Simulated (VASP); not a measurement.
A run of VASP 6.6.1 is set up as follows.

Contents of INCAR:

```
PREC = Accurate ; ENCUT = 600
EDIFF = 1E-6 ; ISMEAR = 0
SIGMA = 0.1 ; LREAL = F
LASPH = T ; NELM = 120
ALGO = Normal ; ISIF = 2
LWAVE = F ; LCHARG = F
GGA = PS ; NBANDS = 17
GGA_COMPAT = F
```

The input KPOINTS:

```
Automatic mesh
0
Gamma
  6 6 6
```

POSCAR

```
PbO
1.0
    3.2704065893      0.0000000000      0.0000000000
    0.0000000000      3.2704065893      0.0000000000
    0.0000000000      0.0000000000      3.2704065893
O Pb
1 1
Direct
    0.5000000000      0.5000000000      0.5000000000
    0.0000000000      0.0000000000      0.0000000000
```

Potentials or basis: VASP PAW PBE potentials, release 64 (O, Pb_d).

The run is started by

```bash
$ cat potpaw_PBE.64/O/POTCAR potpaw_PBE.64/Pb_d/POTCAR > POTCAR
$ mpirun -np 1 vasp_std > vasp.out
```

Question: What does it give for the band gap on the k mesh?

Answer: 0.49 eV (least direct gap 0.69 eV).

Question: Estimate the pressure.

Answer: -8.9 GPa.

Caveat: the cell differs from its parent crystal (Te replaced by O, lengths x 0.848, strained); the cell stands under tension; the PAW data sets were made with another functional, which shifts forces and pressure a little; spin-orbit coupling is left out, which moves the levels of the heavy elements. A k mesh can miss the band edges.

Run time: the PBEsol single point behind this (2 atoms in its input) took 31 s of wall time on one MPI rank of AMD EPYC 7R13. The host was shared, so the time is rough.
